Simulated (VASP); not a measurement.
A run of VASP 6.6.1:

The input INCAR:

```
ALGO     = Normal         # electronic algorithm
EDIFF    = 1E-6           # SCF threshold, eV
ENCUT    = 500            # plane-wave cutoff, eV
GGA      = PE             # functional
GGA_COMPAT= False        
ISIF     = 2              # what is computed and relaxed
ISMEAR   = -1             # smearing method
LASPH    = True           # aspherical terms in the spheres
LCHARG   = False          # write CHGCAR
LREAL    = False          # projectors in reciprocal space
LWAVE    = False          # write WAVECAR
NBANDS   = 10             # bands
NELM     = 120            # most SCF steps
PREC     = Accurate       # precision mode
SIGMA    = 0.05           # smearing width, eV
```

The input KPOINTS:

```
k-points
0
Gamma
  20 20 20
```

File POSCAR:

```
Br
1.0
   -1.9078485810      1.9078485810      1.9078485810
    1.9078485810     -1.9078485810      1.9078485810
    1.9078485810      1.9078485810     -1.9078485810
Br
1
Direct
    0.0000000000      0.0000000000      0.0000000000
```

Potentials or basis: VASP PAW PBE potentials, release 64 (Br).

Launch:

```console
$ cat potpaw_PBE.64/Br/POTCAR > POTCAR
$ mpirun -np 1 vasp_std > vasp.out
```

Hardware: 1 thread of Intel(R) Xeon(R) Processor (Emerald Rapids) (shared host).

Question: How long does it take, and how much memory?

Answer: Wall time 38 s on 1 thread of Intel(R) Xeon(R) Processor (Emerald Rapids), with other jobs on the host, peak memory 0.18 GiB. Counts: scf iterations 10, k points 256.
